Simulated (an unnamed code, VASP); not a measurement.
# One calculation of C13O, two programs

The input INCAR:

```
SYSTEM = C13O
PREC = Accurate
ENCUT = 520
EDIFF = 1E-6
ISMEAR = 0
SIGMA = 0.05
LREAL = .FALSE.
LASPH = .TRUE.
NELM = 60
ALGO = Normal
ISIF = 2
LWAVE = .FALSE.
LCHARG = .FALSE.
LDIPOL = .TRUE.
IDIPOL = 3
DIPOL = 0.5 0.5 0.307
GGA = PE
IVDW = 12
NBANDS = 42
```

Contents of KPOINTS:

```
Automatic mesh
0
G
  6 8 1
  0 0 0
```

The input POSCAR:

```
C13O
1.0
    4.9292228556      0.0000000000      0.0000000000
    0.6166369004      3.5586578569      0.0000000000
    0.0000000000      0.0000000000     23.5476436662
C O
13 1
Direct
    0.3564276904      0.1499632950      0.1698683765
    0.8564276904      0.1499632950      0.1698683765
    0.0989390319      0.2099625321      0.1987042506
    0.5989390319      0.2099625321      0.1987042506
    0.0841110515      0.3299262085      0.2563592746
    0.5841110516      0.3299262085      0.2563592746
    0.3266667349      0.3895095996      0.2844286850
    0.8266667349      0.3895095996      0.2844286850
    0.3105178057      0.5194460749      0.3444814082
    0.8105178057      0.5194460749      0.3444814082
    0.0532190510      0.5779316571      0.3693636522
    0.5532190510      0.5779316571      0.3693636522
    0.3032190510      1.0779316571      0.5498488023
    0.3032190510      1.0779316571      0.5010116440
```

Input for the unnamed code:

```yaml
crystal:
  lattice:
    - [4.9292228556, 0.0, 0.0]
    - [0.6166369004, 3.5586578569, 0.0]
    - [0.0, 0.0, 23.5476436662]
  atoms:
    - { symbol: C, position: [0.3564276904, 0.149963295, 0.1698683765] }
    - { symbol: C, position: [0.8564276904, 0.149963295, 0.1698683765] }
    - { symbol: C, position: [0.0989390319, 0.2099625321, 0.1987042506] }
    - { symbol: C, position: [0.5989390319, 0.2099625321, 0.1987042506] }
    - { symbol: C, position: [0.0841110515, 0.3299262085, 0.2563592746] }
    - { symbol: C, position: [0.5841110516, 0.3299262085, 0.2563592746] }
    - { symbol: C, position: [0.3266667349, 0.3895095996, 0.284428685] }
    - { symbol: C, position: [0.8266667349, 0.3895095996, 0.284428685] }
    - { symbol: C, position: [0.3105178057, 0.5194460749, 0.3444814082] }
    - { symbol: C, position: [0.8105178057, 0.5194460749, 0.3444814082] }
    - { symbol: C, position: [0.053219051, 0.5779316571, 0.3693636522] }
    - { symbol: C, position: [0.553219051, 0.5779316571, 0.3693636522] }
    - { symbol: O, position: [0.303219051, 1.0779316571, 0.501011644] }
    - { symbol: C, position: [0.303219051, 1.0779316571, 0.5498488023] }
basis:
  ecutwfc: 420
kpoints:
  mp_grid: { grid: [6, 8, 1] }
hamiltonian:
  xc: pbe
  pseudopotentials: { kind: paw, paw: { folder: soft_1 } }
  dispersion: d3bj
scf:
  occupations: { method: gaussian, width: 0.05 }
output:
  forces: true
  eigenvalues: true
efield:
  axis: 3
  dipole_correction: true
  ramp_width: 0.04
```

Alike in both runs: task single point; functional PBE; dispersion D3(BJ); k mesh 6 × 8 × 1; occupations gaussian, width 0.05 eV; no spin polarisation.

```csv
,VASP,unnamed code
version,VASP 6.6.1,unnamed code
potentials or method,"VASP PAW PBE potentials, release 64 (C, O)","scalar-relativistic, plane waves, PAW"
plane-wave cutoff (eV),520,420
valence electrons in the cell,58,58
```

VASP gave:

```
gap on the k mesh at the Fermi level (eV) : none
rms of the force components (eV/Å)        : 0.899
```

Q: Estimate the unnamed code's values.

A: gap on the k mesh at the Fermi level (eV): none; rms of the force components (eV/Å): 0.951.

A gap of «none» marks a metal or a gap that the smearing closes.

Noted on VASP's run: the standard files for N, O and F lose accuracy on very short bonds.

Cost of the runs:

|  | unnamed code | VASP |
| --- | --- | --- |
| wall time | 57 s | not given |
| run on | 1 thread | 1 core |
| processor | Arm Neoverse V2 | Intel Xeon 6975P-C (Granite Rapids) |
| launch command | `dft run input.yaml --threads 1 --pin off --max-ram 3072MiB --backend cpu --events-out ev --progress --plain --runs-dir out` | `mpirun -np 1 vasp_std > vasp.out` |

Each time is that of a single run on a host shared with other jobs, which can slow it. A run may also have computed things that aren't shown. The unnamed code was a development build. These times show the scale of the cost.
